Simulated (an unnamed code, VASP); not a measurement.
## IrRh2: VASP beside the unnamed code

```xyz
12
Lattice="1.3667 -2.3672 0.0000 -4.1001 -2.3672 0.0000 0.0000 0.0000 -13.2199" Properties=species:S:1:pos:R:3 pbc="T T T"
Ir   -2.7334   -3.1563   -7.7152
Ir   -1.3667   -0.7891   -7.7152
Ir   -1.3667   -3.9454   -5.5047
Ir    0.0000   -1.5781   -5.5047
Rh   -2.7334   -3.1563   -3.2953
Rh   -1.3667   -0.7891   -3.2953
Rh   -2.7334   -3.1563  -12.1278
Rh   -1.3667   -0.7891  -12.1278
Rh   -1.3667   -3.9454   -1.0921
Rh    0.0000   -1.5781   -1.0921
Rh   -1.3667   -3.9454   -9.9246
Rh    0.0000   -1.5781   -9.9246
```

Alike in both runs: task single point; functional PBE; k mesh 8 × 6 × 2; occupations gaussian, width 0.2 eV; no spin polarisation.

|  | VASP | unnamed code |
| --- | --- | --- |
| version | VASP 6.6.1 | unnamed code |
| potentials or method | VASP PAW PBE potentials, release 64 (Ir, Rh_pv) | scalar-relativistic, plane waves, PAW |
| plane-wave cutoff (eV) | 500 | 420 |
| valence electrons in the cell | 156 | 204 |

VASP gave:

- gap on the k mesh at the Fermi level (eV): none
- pressure (GPa): 0.6
- traceless stress, the component that is largest in VASP (GPa): -0.37
- rms of the force components (eV/Å): 0.016

What did the unnamed code give for the same quantities?

gap on the k mesh at the Fermi level (eV): none; pressure (GPa): 0.4; traceless stress, the component that is largest in VASP (GPa): -0.35; rms of the force components (eV/Å): 0.010.

Atom by atom the forces differ by 0.009 eV/Å (rms over components). A gap of «none» marks a metal or a gap that the smearing closes. VASP's potentials hold 156 valence electrons a cell and the unnamed code's 204, so a difference there can come from the potentials and not from the codes.

Neither program's run includes spin-orbit coupling.

Run times:

|  | VASP | unnamed code |
| --- | --- | --- |
| wall time | not given | 13 s |
| run on | 4 cores (one MPI rank each) | 4 threads |
| processor | Intel Xeon Platinum 8375C (Ice Lake) | Arm Neoverse V1 |
| launch command | `mpirun -np 4 vasp_std > vasp.out` | `dft run input.yaml --threads 4 --pin off --max-ram 8192MiB --backend cpu --events-out ev --progress --plain --runs-dir out` |

Each run was timed once on a shared host, so it is rough. A time includes anything else that the run computed. The unnamed code was a development build. These times show the scale of the cost.
